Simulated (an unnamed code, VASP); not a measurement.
**Two plane-wave programs on Fe**

INCAR

```
PREC     = Accurate       # precision mode
ENCUT    = 520            # plane-wave cutoff, eV
EDIFF    = 1E-6           # SCF threshold, eV
ISMEAR   = -1             # smearing method
SIGMA    = 0.1            # smearing width, eV
LREAL    = False          # projectors in reciprocal space
LASPH    = True           # aspherical terms in the spheres
NELM     = 100            # most SCF steps
ALGO     = Normal         # electronic algorithm
ISIF     = 2              # what is computed and relaxed
LWAVE    = False          # write WAVECAR
LCHARG   = False          # write CHGCAR
NBANDS   = 10             # bands
```

Contents of KPOINTS:

```
Automatic mesh
0
Gamma
  27 27 27
```

Contents of POSCAR:

```
Fe
1.0
   -1.3315797029      1.3315797029      1.3315797029
    1.3315797029     -1.3315797029      1.3315797029
    1.3315797029      1.3315797029     -1.3315797029
Fe
1
Direct
    0.0000000000      0.0000000000      0.0000000000
```

Input for the unnamed code:

```yaml
crystal:
  lattice:
    - [-1.3315797029, 1.3315797029, 1.3315797029]
    - [1.3315797029, -1.3315797029, 1.3315797029]
    - [1.3315797029, 1.3315797029, -1.3315797029]
  atoms:
    - { symbol: Fe, position: [0.0, 0.0, 0.0] }
hamiltonian:
  xc: lda
  pseudopotentials:
    kind: paw
    paw:
      Fe: "pseudopotentials/Fe.paw"
basis:
  ecutwfc: 420
  fft_grid_basis: typed
kpoints:
  mp_grid: { grid: [27, 27, 27], shift: [0, 0, 0] }
magnetization:
  spin_polarized: false
scf:
  occupations: { method: fermi_dirac, width: 0.1 }
output:
  stress: true
```

Alike in both runs: task single point; functional LDA; k mesh 27 × 27 × 27; occupations fermi-dirac, width 0.1 eV; no spin polarisation.

|  | VASP | unnamed code |
| --- | --- | --- |
| version | VASP 6.6.1 | unnamed code |
| potentials or method | VASP PAW LDA potentials, release 64 (Fe), cutoff 520 eV | plane waves (420 eV) with PAW, scalar-relativistic |
| valence electrons in the cell | 8 | 16 |

```tsv
	VASP	unnamed code	unnamed code less VASP
pressure (GPa)	14.1	14.4	+0.32
```

LDA's correlation is that of Perdew and Zunger in VASP and of Perdew and Wang (1992) in the unnamed code. VASP's potentials hold 8 valence electrons a cell and the unnamed code's 16, so a difference there can come from the potentials and not from the codes.
